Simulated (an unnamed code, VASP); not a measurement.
# TaHO2 in VASP and in the unnamed code

```
Ta H O
1.0
     2.95419    0.00000    0.00000
     0.00000    5.05152    0.00000
     0.00000    0.00000    5.11498
Ta H O
2 2 4
Direct
  0.50000 0.00033 0.24985
  0.00000 0.99967 0.74985
  0.00000 0.52631 0.08363
  0.50000 0.47369 0.58363
  0.00000 0.25077 0.08281
  0.50000 0.26051 0.58371
  0.00000 0.73949 0.08371
  0.50000 0.74923 0.58281
```

Change from the starting cell: the structure that the rattled cell fell into.

Alike in both runs: functional PBE; k mesh 10 × 6 × 6; occupations gaussian, width 0.02 eV; no spin polarisation.

The unnamed code relaxed the structure, and its values are those at the end. VASP's run is a single point on that final structure, the one shown.

```csv
,VASP,unnamed code
version,VASP 6.6.1,unnamed code
potentials or method,"VASP PAW PBE potentials, release 64 (Ta_pv, H, O), cutoff 520 eV","scalar-relativistic, plane waves, PAW"
valence electrons in the cell,48,52
```

|  | VASP | unnamed code | unnamed code less VASP |
| --- | --- | --- | --- |
| gap on the k mesh at the Fermi level (eV) | 1.30 | 1.30 | +0.005 |
| least direct gap on the mesh (eV) | 1.85 | 1.85 | +0.001 |
| pressure (GPa) | 0.4 | 0.0 | -0.43 |
| rms of the force components (eV/Å) | 0.032 | 0.001 | -0.0313 |

VASP's potentials hold 48 valence electrons a cell and the unnamed code's 52, so a difference there can come from the potentials and not from the codes.

Spin-orbit coupling is off throughout.

Time and hardware:

|  | VASP | unnamed code |
| --- | --- | --- |
| wall time | not given | 121 s |
| run on | 1 core | 1 thread |
| processor | Intel Xeon Platinum 8559C (Emerald Rapids) | Arm Neoverse N1 |
| launch command | `mpirun -np 1 vasp_std > vasp.out` | `dft run input.yaml --threads 1 --pin off --max-ram 2560MiB --backend cpu --events-out ev --progress --plain --runs-dir out` |

Each run was timed once on a host shared with other jobs, which can slow it. The unnamed code's time covers its whole relaxation, of 3 steps. The unnamed code was a development build.
